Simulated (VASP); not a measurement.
# ZrO2 (Fm-3m) in VASP: single point with r2SCAN+rVV10

Aim: the single point of ZrO2 with r2SCAN+rVV10.

Everything below comes from runs of VASP 6.6.1. Logs are shortened: lines on timing, memory, paths and dates and some standing lists are left out, and cuts for length are marked.

### 1 The cell of the first run

It takes space group Fm-3m (No. 225, cubic). Conventional cell: a = 5.079 Å, b = 5.079 Å, c = 5.079 Å, α = 90.00°, β = 90.00°, γ = 90.00°. Zr (site symmetry m-3m) has 8 O at 2.20 Å within 2.9 Å. Within 2.9 Å of O (site symmetry -43m) lie 4 Zr at 2.20 Å and 6 O at 2.54 Å.

### 2 Single point, r2SCAN+rVV10

The input, POSCAR:

```
ZrO2
1.0
    0.0000000000      2.5393728879      2.5393728879
    2.5393728879      0.0000000000      2.5393728879
    2.5393728879      2.5393728879      0.0000000000
Zr O
1 2
Direct
    0.0000000000      0.0000000000      0.0000000000
    0.2500000000      0.2500000000      0.2500000000
    0.7500000000      0.7500000000      0.7500000000
```

The input, INCAR.step1:

```
SYSTEM = ZrO2
PREC     = Accurate       ! precision mode
ENCUT    = 660            ! plane-wave cutoff, eV
ISMEAR   = 0              ! smearing method
SIGMA    = 0.02           ! smearing width, eV
LREAL    = .FALSE.        ! projectors in reciprocal space
LASPH    = .TRUE.         ! aspherical terms in the spheres
NELM     = 120            ! most SCF steps
NBANDS   = 19             ! bands
GGA      = PE             ! functional
ALGO     = Normal         ! electronic algorithm
EDIFF    = 1E-5           ! SCF threshold, eV
LWAVE    = .TRUE.         ! write WAVECAR
LCHARG   = .FALSE.        ! write CHGCAR
GGA_COMPAT= .FALSE.
```

The input, INCAR.step2:

```
SYSTEM = ZrO2
PREC     = Accurate       ! precision mode
ENCUT    = 660            ! plane-wave cutoff, eV
EDIFF    = 1E-6           ! SCF threshold, eV
ISMEAR   = 0              ! smearing method
SIGMA    = 0.02           ! smearing width, eV
LREAL    = .FALSE.        ! projectors in reciprocal space
LASPH    = .TRUE.         ! aspherical terms in the spheres
NELM     = 120            ! most SCF steps
ALGO     = Normal         ! electronic algorithm
ISIF     = 2              ! what is computed and relaxed
LWAVE    = .FALSE.        ! write WAVECAR
LCHARG   = .FALSE.        ! write CHGCAR
METAGGA  = R2SCAN         ! meta-GGA
LMIXTAU  = .TRUE.       
LUSE_VDW = .TRUE.       
IVDW_NL  = 2            
BPARAM   = 11.95        
CPARAM   = 0.0093       
NBANDS   = 19             ! bands
ISTART   = 1            
GGA_COMPAT= .FALSE.
```

The input, KPOINTS:

```
regular mesh
0
G
  8 8 8
  0 0 0
```

Potentials or basis: VASP PAW PBE potentials, release 64 (Zr_sv, O).

Started as:

```sh
$ cat potpaw_PBE.64/Zr_sv/POTCAR potpaw_PBE.64/O/POTCAR > POTCAR
$ cp INCAR.step1 INCAR
$ mpirun -np 1 vasp_std > vasp.out
$ cp INCAR.step2 INCAR
$ mpirun -np 1 vasp_std > vasp.out
```

OUTCAR:

```text
SYSTEM = ZrO2
   PREC = Accurate
   ENCUT = 660
   EDIFF = 1E-6
   ISMEAR = 0
   LREAL = .FALSE.
   LASPH = .TRUE.
   NELM = 120
   ISIF = 2
   METAGGA = R2SCAN
   IVDW_NL = 2
   BPARAM = 11.95
   ISTART = 1

 ion  position               nearest neighbor table
   1  0.000  0.000  0.000-   3 2.20   3 2.20   3 2.20   2 2.20   3 2.20   2 2.20   2 2.20   2 2.20

   2  0.250  0.250  0.250-   1 2.20   1 2.20   1 2.20   1 2.20
   3  0.750  0.750  0.750-   1 2.20   1 2.20   1 2.20   1 2.20

  LATTYP: Found a face centered cubic cell.
 ALAT       =     5.0787457758

  Lattice vectors:

 A1 = (   0.0000000000,   2.5393728879,   2.5393728879)
 A2 = (   2.5393728879,   0.0000000000,   2.5393728879)
 A3 = (   2.5393728879,   2.5393728879,   0.0000000000)

Analysis of symmetry for initial positions (statically):
=====================================================================
 Subroutine PRICEL returns:
 Original cell was already a primitive cell.

 Routine SETGRP: Setting up the symmetry group for a
 face centered cubic supercell.

 Subroutine GETGRP returns: Found 48 space group operations
 (whereof 48 operations were pure point group operations)
 out of a pool of 48 trial point group operations.

The static configuration has the point symmetry O_h .

Analysis of symmetry for dynamics (positions and initial velocities):
=====================================================================
 Subroutine PRICEL returns:
 Original cell was already a primitive cell.

 Routine SETGRP: Setting up the symmetry group for a
 face centered cubic supercell.

 Subroutine GETGRP returns: Found 48 space group operations
 (whereof 48 operations were pure point group operations)
 out of a pool of 48 trial point group operations.

The dynamic configuration has the point symmetry O_h .

 Subroutine INISYM returns: Found 48 space group operations
 (whereof 48 operations are pure point group operations),
 and found     1 'primitive' translations

----------------------------------------------------------------------------------------

                                     Primitive cell

  volume of cell :      32.7499

  direct lattice vectors                    reciprocal lattice vectors
     0.000000000  2.539372888  2.539372888    -0.196899007  0.196899007  0.196899007
     2.539372888  0.000000000  2.539372888     0.196899007 -0.196899007  0.196899007
     2.539372888  2.539372888  0.000000000     0.196899007  0.196899007 -0.196899007

  length of vectors
     3.591215578  3.591215578  3.591215578     0.341039084  0.341039084  0.341039084

  position of ions in fractional coordinates (direct lattice)
     0.000000000  0.000000000  0.000000000
     0.250000000  0.250000000  0.250000000
     0.750000000  0.750000000  0.750000000

  ion indices of the primitive-cell ions
   primitive index   ion index
                 1           1
                 2           2
                 3           3

----------------------------------------------------------------------------------------

 KPOINTS: regular mesh

Automatic generation of k-mesh.
 Grid dimensions read from file:
 generate k-points for:    8    8    8

 Generating k-lattice:

  Cartesian coordinates                     Fractional coordinates (reciprocal lattice)
    -0.024612376  0.024612376  0.024612376     0.125000000  0.000000000  0.000000000
     0.024612376 -0.024612376  0.024612376     0.000000000  0.125000000  0.000000000
     0.024612376  0.024612376 -0.024612376     0.000000000  0.000000000  0.125000000

  Length of vectors
     0.042629886  0.042629886  0.042629886

  Shift w.r.t. Gamma in fractional coordinates (k-lattice)
     0.000000000  0.000000000  0.000000000

 Subroutine IBZKPT returns following result:
 ===========================================

 Found     29 irreducible k-points:

 Following reciprocal coordinates:
            Coordinates               Weight
  0.000000  0.000000  0.000000      1.000000
  0.125000  0.000000  0.000000      8.000000
  0.250000  0.000000  0.000000      8.000000
  0.375000  0.000000  0.000000      8.000000
  0.500000  0.000000  0.000000      4.000000
  0.125000  0.125000  0.000000      6.000000
[... 16 lines left out ...]
  0.500000  0.250000  0.125000     48.000000
 -0.375000  0.250000  0.125000     24.000000
 [... further k-points ...]
   k-points           NKPTS =     29   k-points in BZ     NKDIM =     29   number of bands    NBANDS=     19
   number of dos      NEDOS =    301   number of ions     NIONS =      3
   total plane-waves  NPLWV =  27000
   dimension x,y,z NGX =    30 NGY =   30 NGZ =   30
   dimension x,y,z NGXF=    60 NGYF=   60 NGZF=   60
   ions per type =               1   2
   NGX,Y,Z   is equivalent  to a cutoff of  13.89, 13.89, 13.89 a.u.
   NGXF,Y,Z  is equivalent  to a cutoff of  27.78, 27.78, 27.78 a.u.
 SYSTEM =  ZrO2
   PREC   = accura    normal or accurate (medium, high low for compatibility)
   ISTART =      1    job   : 0-new  1-cont  2-samecut
   ICHARG =      0    charge: 1-file 2-atom 10-const
   ISPIN  =      1    spin polarized calculation?
   LNONCOLLINEAR =      F non collinear calculations
   LSORBIT =      F    spin-orbit coupling
   LASPH  =      T    aspherical Exc in radial PAW
   ENCUT  =  660.0 eV  48.51 Ry    6.96 a.u.   7.52  7.52  7.52*2*pi/ulx,y,z
   NELM   =    120;   NELMIN=  2; NELMDL=  0     # of ELM steps
   EDIFF  = 0.1E-05   stopping-criterion for ELM
   LREAL  =      F    real-space projection
   EDIFFG = 0.1E-04   stopping-criterion for IOM
   NSW    =      0    number of steps for IOM
   IBRION =     -1    ionic relax: 0-MD 1-quasi-New 2-CG
   NFREE  =      0    steps in history (QN), initial steepest desc. (CG)
   ISIF   =      2    stress and relaxation
   ISYM   =      2    0-nonsym 1-usesym 2-fastsym
   POTIM  = 0.5000    time-step for ionic-motion
   TEBEG  =    0.0;   TEEND  =   0.0 temperature during run
   PSTRESS=    0.0 pullay stress
   NELECT =      24.0000    total number of electrons
   NUPDOWN=      -1.0000    fix difference up-down
   EMIN   =  10.00;   EMAX   =-10.00  energy-range for DOS
   EFERMI =   0.00;   METHOD = LEGACY
   ISMEAR =     0;   SIGMA  =   0.02  broadening in eV -4-tet -1-fermi 0-gaus
   EFERMI_NEDOS =   21; number of points for ismear=-14 and -15
   IALGO  =     38    algorithm
   IMIX   =      4    mixing-type and parameters
     AMIX     =   0.40;   BMIX     =  1.00
     AMIX_MAG =   1.60;   BMIX_MAG =  1.00
  volume/ion in A,a.u.               =      10.92        73.67
  Fermi-wavevector in a.u.,A,eV,Ry     =   1.475963  2.789165 29.639835  2.178466
  Thomas-Fermi vector in A             =   2.590548
   LORBIT       =      0    0 simple, 1 ext, 2 COOP (PROOUT), +10 PAW based schemes
   METAGGA = R2SCAN    functional components
   LHFCALC =     F    Hartree Fock is set to
   AEXX    =    0.0000 exact exchange contribution
   IVDW_NL    =     2    kernel type
   BPARAM     =11.9500
   IVDW    =     0    specifies the selected vdW correction
   LEPSILON=     F    determine dielectric tensor
   LRPA    =     F    only Hartree local field effects (RPA)
 non-spin polarized calculation
 Gauss-broadening in eV      SIGMA  =   0.02
  energy-cutoff  :      660.00
  volume of cell :       32.75
 maximum number of plane-waves:      1283
   NGX = 15   NGY = 15   NGZ = 15

 number of electron      23.9999996 magnetization

 Free energy of the ion-electron system (eV)
  ---------------------------------------------------
  ext. energy  EPLUGINS =         0.00000000
  ---------------------------------------------------
  free energy    TOTEN  =       -45.34513436 eV

  energy without entropy =      -45.34513436  energy(sigma->0) =      -45.34513436

 E-fermi :   7.0990     XC(G=0): -12.6297

 val. band max:        6.9759935860   @ k =   0.5000   0.5000   0.0000
 cond. band min:      10.8574098235   @ k =   0.0000   0.0000   0.0000
 fundamental gap:      3.8814162375
 Fermi energy:         7.0990353430

 k-point     1 :       0.0000    0.0000    0.0000
  band No.  band energies     occupation
      1     -42.5522      2.00000
      2     -19.6512      2.00000
      3     -19.6512      2.00000
      4     -19.6512      2.00000
      5     -12.2543      2.00000
      6      -9.6925      2.00000
[... 11 lines left out ...]
     18      17.0441      0.00000
     19      22.1858      0.00000

 k-point     2 :       0.1250    0.0000    0.0000
  band No.  band energies     occupation
      1     -42.5448      2.00000
      2     -19.7754      2.00000
      3     -19.6620      2.00000
      4     -19.6620      2.00000
      5     -12.0253      2.00000
      6      -9.8474      2.00000
[... 11 lines left out ...]
     18      16.8037      0.00000
     19      21.8866      0.00000

 k-point     3 :       0.2500    0.0000    0.0000
  band No.  band energies     occupation
      1     -42.5269      2.00000
      2     -20.0526      2.00000
      3     -19.6880      2.00000
      4     -19.6880      2.00000
      5     -11.5429      2.00000
      6     -10.1178      2.00000
[... 11 lines left out ...]
     18      16.7079      0.00000
     19      21.2626      0.00000

 k-point     4 :       0.3750    0.0000    0.0000
  band No.  band energies     occupation
      1     -42.5089      2.00000
      2     -20.3042      2.00000
      3     -19.7137      2.00000
      4     -19.7137      2.00000
      5     -11.2953      2.00000
      6     -10.1070      2.00000
[... 11 lines left out ...]
     18      16.9018      0.00000
     19      21.4947      0.00000

 k-point     5 :       0.5000    0.0000    0.0000
  band No.  band energies     occupation
      1     -42.5015      2.00000
      2     -20.4024      2.00000
      3     -19.7243      2.00000
      4     -19.7243      2.00000
      5     -11.2965      2.00000
      6      -9.9845      2.00000
[... 11 lines left out ...]
     18      16.4621      0.00000
     19      22.1339      0.00000
[... 334 lines left out ...]
      2     -20.4726      2.00000
      3     -19.8327      2.00000
      4     -19.8327      2.00000
      5     -10.9150      2.00000
      6     -10.0540      2.00000
[... 11 lines left out ...]
     18      21.0846      0.00000
     19      21.3849      0.00000

 k-point    22 :       0.3750    0.2500    0.1250
  band No.  band energies     occupation
      1     -42.5135      2.00000
      2     -20.1410      2.00000
      3     -19.8077      2.00000
      4     -19.7221      2.00000
      5     -11.0921      2.00000
      6     -10.3750      2.00000
[... 11 lines left out ...]
     18      17.3642      0.00000
     19      22.1174      0.00000

 k-point    23 :       0.5000    0.2500    0.1250
  band No.  band energies     occupation
      1     -42.4991      2.00000
      2     -20.2578      2.00000
      3     -19.9103      2.00000
      4     -19.7515      2.00000
      5     -10.8526      2.00000
      6     -10.3681      2.00000
[... 11 lines left out ...]
     18      18.1156      0.00000
     19      22.3852      0.00000

 k-point    24 :      -0.3750    0.2500    0.1250
  band No.  band energies     occupation
      1     -42.4931      2.00000
      2     -20.3005      2.00000
      3     -19.9542      2.00000
      4     -19.7658      2.00000
      5     -10.8780      2.00000
      6     -10.2286      2.00000
[... 11 lines left out ...]
     18      18.1659      0.00000
     19      22.7213      0.00000

 [... further k-points ...]
[... 5 lines left out ...]
  --------------------------------------------------------------------------------------
  -------------------------------------------------------------------------------------
  Total        0.0391843      0.0391843      0.0391843      0.0000000      0.0000000      0.0000000
  in kB        1.9169618      1.9169618      1.9169618      0.0000000      0.0000000      0.0000000
  external PRESSURE =       1.9169618 kB  Pullay stress =       0.0000000 kB

 VOLUME and BASIS-vectors are now :
 -----------------------------------------------------------------------------
  energy-cutoff  :      660.00
  volume of cell :       32.75
      direct lattice vectors                 reciprocal lattice vectors
     0.000000000  2.539372888  2.539372888    -0.196899007  0.196899007  0.196899007
     2.539372888  0.000000000  2.539372888     0.196899007 -0.196899007  0.196899007
     2.539372888  2.539372888  0.000000000     0.196899007  0.196899007 -0.196899007

 POSITION                                       TOTAL-FORCE (eV/Angst)
 -----------------------------------------------------------------------------------
      0.00000      0.00000      0.00000         0.000000      0.000000      0.000000
      1.26969      1.26969      1.26969        -0.000000     -0.000000     -0.000000
      3.80906      3.80906      3.80906         0.000000      0.000000     -0.000000
 -----------------------------------------------------------------------------------
    total drift:                                0.000000     -0.000000      0.000000

  FREE ENERGIE OF THE ION-ELECTRON SYSTEM (eV)
  ---------------------------------------------------
  free  energy   TOTEN  =       -45.3451343577 eV

  energy  without entropy=      -45.3451343577  energy(sigma->0) =      -45.34513436
```

Run time: 98 s. Hardware: 1 thread of Intel Xeon Platinum 8375C at 2.90GHz (Ice Lake), shared host; peak memory 0.29 GiB.

Results:

```yaml
Free_energy: -45.3451 eV
Pressure: 0.2 GPa
Band_gap_on_the_k_mesh: 3.88 eV (least direct gap 4.27 eV)
```

Levels at points of the mesh, in eV from the valence-band top:
```
           k point  band 9  band 10  band 11  band 12  band 13  band 14  band 15  band 16
(0.00, 0.00, 0.00)   -5.37    -0.55    -0.55    -0.55     3.88     3.88     7.12    10.07
(0.50, 0.00, 0.00)   -2.62    -2.51    -1.69    -1.69     4.51     4.51     6.69     9.13
(0.50, 0.50, 0.00)   -3.24    -1.53    -1.53     0.00     4.27     5.28     6.45     7.89
```

Caveat: the PAW data sets were made with another functional, which shifts forces and pressure a little. A k mesh can miss the band edges.
